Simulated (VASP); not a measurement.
# MgSnO2 (P6/mmm) in VASP: single point with PBE

Aim: the single point of MgSnO2 with PBE.

All numbers are computed with VASP 6.6.1; they aren't measurements. Logs are shortened: lines on timing, memory, paths and dates and some standing lists are left out, and cuts for length are marked.

## (1) The cell of the first run

It takes space group P6/mmm (No. 191, hexagonal). Conventional cell: a = 3.630 Å, b = 3.630 Å, c = 6.748 Å, α = 90.00°, β = 90.00°, γ = 120.00°. Within 2.8 Å of Mg (site symmetry 6/mmm) lie 6 O at 2.10 Å. Sn (site symmetry 6/mmm) has 2 Mg at 3.37 Å and 6 Sn at 3.63 Å and 12 O at 3.97 Å within 4.4 Å. O (site symmetry -6m2) has 3 O at 2.10 Å and 3 Mg at 2.10 Å within 2.8 Å.

The cell was generated, and may not be a known phase.

## (2) Single point, PBE

INCAR

```
SYSTEM = MgSnO2
ALGO = Normal ; EDIFF = 1E-6
ENCUT = 600 ; GGA = PE
GGA_COMPAT = .False. ; ISIF = 2
ISMEAR = 0 ; LASPH = .True.
LCHARG = .False. ; LREAL = .False.
LWAVE = .False. ; NBANDS = 22
NELM = 120 ; PREC = Accurate
SIGMA = 0.15
```

KPOINTS

```
k-points
0
Gamma
  4 4 3
  0 0 0
```

POSCAR

```
MgSnO2
1.0
    3.6301272742     -0.0000000024      0.0000000000
   -1.8150636350      3.1437824396      0.0000000000
    0.0000000000      0.0000000000      6.7479280864
Mg Sn O
1 1 2
Direct
    0.0000000000      0.0000000000      0.5000000000
    0.0000000000      0.0000000000      0.0000000000
    0.3333333333      0.6666666667      0.5000000000
    0.6666666667      0.3333333333      0.5000000000
```

Potentials or basis: VASP PAW PBE potentials, release 64 (Mg, Sn_d, O).

Launch:

```sh
> cat potpaw_PBE.64/Mg/POTCAR potpaw_PBE.64/Sn_d/POTCAR potpaw_PBE.64/O/POTCAR > POTCAR
> mpirun -np 1 vasp_std > vasp.out
```

OUTCAR:

```text
SYSTEM = MgSnO2
   EDIFF = 1E-6
   ENCUT = 600
   GGA = PE
   ISIF = 2
   ISMEAR = 0
   LASPH = .True.
   LREAL = .False.
   NELM = 120
   PREC = Accurate

 ion  position               nearest neighbor table
   1  0.000  0.000  0.500-   3 2.10   4 2.10   3 2.10   4 2.10   4 2.10   3 2.10   2 3.37   2 3.37

   2  0.000  0.000  0.000-   1 3.37   1 3.37
   3  0.333  0.667  0.500-   1 2.10   1 2.10   1 2.10
   4  0.667  0.333  0.500-   1 2.10   1 2.10   1 2.10

  LATTYP: Found a hexagonal cell.
 ALAT       =     3.6301272742
 C/A-ratio  =     1.8588681819

  Lattice vectors:

 A1 = (   3.6301272742,  -0.0000000024,   0.0000000000)
 A2 = (  -1.8150636350,   3.1437824396,   0.0000000000)
 A3 = (   0.0000000000,   0.0000000000,   6.7479280864)

Analysis of symmetry for initial positions (statically):
=====================================================================
 Subroutine PRICEL returns:
 Original cell was already a primitive cell.

 Routine SETGRP: Setting up the symmetry group for a
 hexagonal supercell.

 Subroutine GETGRP returns: Found 24 space group operations
 (whereof 24 operations were pure point group operations)
 out of a pool of 24 trial point group operations.

The static configuration has the point symmetry D_6h.

Analysis of symmetry for dynamics (positions and initial velocities):
=====================================================================
 Subroutine PRICEL returns:
 Original cell was already a primitive cell.

 Routine SETGRP: Setting up the symmetry group for a
 hexagonal supercell.

 Subroutine GETGRP returns: Found 24 space group operations
 (whereof 24 operations were pure point group operations)
 out of a pool of 24 trial point group operations.

The dynamic configuration has the point symmetry D_6h.

 Subroutine INISYM returns: Found 24 space group operations
 (whereof 24 operations are pure point group operations),
 and found     1 'primitive' translations

----------------------------------------------------------------------------------------

                                     Primitive cell

  volume of cell :      77.0096

  direct lattice vectors                    reciprocal lattice vectors
[... 70 lines left out ...]
   LSORBIT =      F    spin-orbit coupling
   LASPH  =      T    aspherical Exc in radial PAW
   ENCUT  =  600.0 eV  44.10 Ry    6.64 a.u.   7.25  7.25 13.48*2*pi/ulx,y,z
   NELM   =    120;   NELMIN=  2; NELMDL= -5     # of ELM steps
   EDIFF  = 0.1E-05   stopping-criterion for ELM
   LREAL  =      F    real-space projection
   EDIFFG = 0.1E-04   stopping-criterion for IOM
   NSW    =      0    number of steps for IOM
   IBRION =     -1    ionic relax: 0-MD 1-quasi-New 2-CG
   NFREE  =      0    steps in history (QN), initial steepest desc. (CG)
   ISIF   =      2    stress and relaxation
   ISYM   =      2    0-nonsym 1-usesym 2-fastsym
   POTIM  = 0.5000    time-step for ionic-motion
   TEBEG  =    0.0;   TEEND  =   0.0 temperature during run
   PSTRESS=    0.0 pullay stress
   NELECT =      28.0000    total number of electrons
   NUPDOWN=      -1.0000    fix difference up-down
   EMIN   =  10.00;   EMAX   =-10.00  energy-range for DOS
   EFERMI =   0.00;   METHOD = LEGACY
   ISMEAR =     0;   SIGMA  =   0.15  broadening in eV -4-tet -1-fermi 0-gaus
   EFERMI_NEDOS =   21; number of points for ismear=-14 and -15
   IALGO  =     38    algorithm
   IMIX   =      4    mixing-type and parameters
     AMIX     =   0.40;   BMIX     =  1.00
     AMIX_MAG =   1.60;   BMIX_MAG =  1.00
  volume/ion in A,a.u.               =      19.25       129.92
  Fermi-wavevector in a.u.,A,eV,Ry     =   1.168457  2.208063 18.575909  1.365291
  Thomas-Fermi vector in A             =   2.304943
   LORBIT       =      0    0 simple, 1 ext, 2 COOP (PROOUT), +10 PAW based schemes
   GGA     = PE    functional components
   LHFCALC =     F    Hartree Fock is set to
   AEXX    =    0.0000 exact exchange contribution
   IVDW    =     0    specifies the selected vdW correction
   LEPSILON=     F    determine dielectric tensor
   LRPA    =     F    only Hartree local field effects (RPA)
 non-spin polarized calculation
 Gauss-broadening in eV      SIGMA  =   0.15
  energy-cutoff  :      600.00
  volume of cell :       77.01
 maximum number of plane-waves:      2613
 NGX is ok and might be reduce to    30

 number of electron      27.9999992 magnetization

 Free energy of the ion-electron system (eV)
  ---------------------------------------------------
  ext. energy  EPLUGINS =         0.00000000
  ---------------------------------------------------
  free energy    TOTEN  =       -16.22974000 eV

  energy without entropy =      -16.19399266  energy(sigma->0) =      -16.21186633

 E-fermi :   3.0873     XC(G=0):  -9.0006

 val. band max:        2.9896600486   @ k =   0.0000   0.0000   0.0000
 cond. band min:       3.1745492471   @ k =   0.2500   0.0000   0.0000
 fundamental gap:      0.1848891985
 Fermi energy:         3.0873075954

 k-point     1 :       0.0000    0.0000    0.0000
  band No.  band energies     occupation
      1     -19.0695      2.00000
      2     -19.0404      2.00000
      3     -19.0404      2.00000
      4     -19.0086      2.00000
      5     -19.0086      2.00000
      6     -15.9110      2.00000
[... 189 lines left out ...]
     21      12.2697      0.00000
     22      13.6243      0.00000

------------------------ aborting loop because EDIFF is reached ----------------------------------------

  FORCE on cell =-STRESS in cart. coord.  units (eV):
  Direction    XX          YY          ZZ          XY          YZ          ZX
  --------------------------------------------------------------------------------------
  -------------------------------------------------------------------------------------
  Total       -0.0842704     -0.0842704      0.1632448     -0.0000000      0.0000000      0.0000000
  in kB       -1.7532377     -1.7532377      3.3962936     -0.0000000      0.0000000      0.0000000
  external PRESSURE =      -0.0367273 kB  Pullay stress =       0.0000000 kB

 VOLUME and BASIS-vectors are now :
 -----------------------------------------------------------------------------
  energy-cutoff  :      600.00
  volume of cell :       77.01
      direct lattice vectors                 reciprocal lattice vectors
     3.630127274 -0.000000002  0.000000000     0.275472435  0.159044084  0.000000000
    -1.815063635  3.143782440  0.000000000     0.000000000  0.318088169  0.000000000
     0.000000000  0.000000000  6.747928086     0.000000000  0.000000000  0.148193636

 POSITION                                       TOTAL-FORCE (eV/Angst)
 -----------------------------------------------------------------------------------
      0.00000      0.00000      3.37396         0.000000      0.000000      0.000000
      0.00000      0.00000      0.00000         0.000000      0.000000      0.000000
      0.00000      2.09585      3.37396        -0.000000     -0.000000      0.000000
      1.81506      1.04793      3.37396         0.000000      0.000000      0.000000
 -----------------------------------------------------------------------------------
    total drift:                                0.000000     -0.000000      0.000000

  FREE ENERGIE OF THE ION-ELECTRON SYSTEM (eV)
  ---------------------------------------------------
  free  energy   TOTEN  =       -16.2297399952 eV

  energy  without entropy=      -16.1939926649  energy(sigma->0) =      -16.21186633
```

OSZICAR:

```text
N       E                     dE             d eps       ncg     rms          rms(c)
DAV:   1     0.273839511263E+03    0.27384E+03   -0.14314E+04   376   0.164E+03
DAV:   2     0.137533236977E+02   -0.26009E+03   -0.24353E+03   408   0.456E+02
DAV:   3    -0.226464723244E+02   -0.36400E+02   -0.33811E+02   434   0.137E+02
[... 11 lines left out ...]
DAV:  15    -0.162297553930E+02    0.19964E-03   -0.28060E-04   462   0.819E-02    0.373E-02
DAV:  16    -0.162297465399E+02    0.88531E-05   -0.19941E-05   436   0.299E-02    0.240E-02
DAV:  17    -0.162297411373E+02    0.54025E-05   -0.85285E-06   412   0.191E-02    0.957E-03
DAV:  18    -0.162297401032E+02    0.10341E-05   -0.19162E-06   288   0.104E-02    0.297E-03
DAV:  19    -0.162297399952E+02    0.10808E-06   -0.30908E-07   248   0.434E-03
   1 F= -.16229740E+02 E0= -.16211866E+02  d E =-.357473E-01
```

stdout:

```text
POSCAR found type information on POSCAR MgSnO
 POSCAR found :  3 types and       4 ions
 scaLAPACK will be used
 LDA part: xc-table for (Slater+PW92), standard interpolation
 POSCAR, INCAR and KPOINTS ok, starting setup
 FFT: planning ... GRIDC
 FFT: planning ... GRID_SOFT
 FFT: planning ... GRID
 WAVECAR not read
 entering main loop
```

Wall time 24 s (1 thread of Intel Xeon 8481C, shared host); peak memory 0.22 GiB.

What came out:

```
Free energy            : -16.2297 eV
Pressure               : 0.0 GPa
Band gap on the k mesh : zero (bands 14 and 15 overlap by 0.19 eV)
```

Stress tensor (GPa, compression positive):
```
-0.18  0.00  0.00
 0.00 -0.18  0.00
 0.00  0.00  0.34
```

Caveat: the k points lie up to 0.50 Å⁻¹ apart; semilocal functionals underestimate gaps, and a narrow one can read as zero; spin-orbit coupling is left out, which moves the levels of the heavy elements.

The gap in the log of VASP goes by the Fermi energy; the results here count the filled bands.